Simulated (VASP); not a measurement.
A run of VASP 6.6.1 is set up as follows.

File INCAR:

```
SYSTEM = Zn
PREC = Accurate
ENCUT = 400
EDIFF = 1E-6
ISMEAR = 0
SIGMA = 0.1
LREAL = .FALSE.
LASPH = .TRUE.
NELM = 120
ALGO = Normal
ISIF = 2
LWAVE = .FALSE.
LCHARG = .TRUE.
LDIPOL = .TRUE.
IDIPOL = 3
DIPOL = 0.5 0.5 0.500
GGA = PS
LELF = .TRUE.
LVHAR = .TRUE.
LVACPOTAV = .TRUE.
NBANDS = 38
GGA_COMPAT = .FALSE.
NELMDL = -8
```

KPOINTS

```
Automatic mesh
0
G
  15 15 1
  0 0 0
```

Contents of POSCAR:

```
Zn
1.0
    2.5926807947      0.0000000000      0.0000000000
   -1.2963403974      2.2453274321      0.0000000000
    0.0000000000      0.0000000000     24.7901341286
Zn
5
Direct
    0.3333333333      0.6666666667      0.3062990855
    0.6666666667      0.3333333333      0.4041732012
    0.3333333333      0.6666666667      0.4999999965
    0.6666666667      0.3333333333      0.5958267960
    0.3333333333      0.6666666667      0.6937009208
```

Potentials or basis: VASP PAW PBE potentials, release 64 (Zn).

Command:

```bash
$ cat potpaw_PBE.64/Zn/POTCAR > POTCAR
$ mpirun -np 1 vasp_std > vasp.out
```

**Question.** Estimate the band gap on the k mesh.

**Answer.** Zero (bands 30 and 31 overlap by 4.08 eV).

**Question.** Estimate the largest force.

**Answer.** 0.013 eV/Å.

Forces in eV/Å, atoms in the order of the input:
```
Zn   0.000  0.000 -0.013
Zn   0.000  0.000  0.003
Zn   0.000  0.000  0.000
Zn   0.000  0.000 -0.003
Zn   0.000  0.000  0.013
```

Caveat: the PAW data sets were made with another functional, which shifts forces and pressure a little.

Timing: the PBEsol single point behind this (5 atoms in its input) took 2.4 min on one MPI rank of Intel Xeon 8481C. The host was shared, so the time is rough.
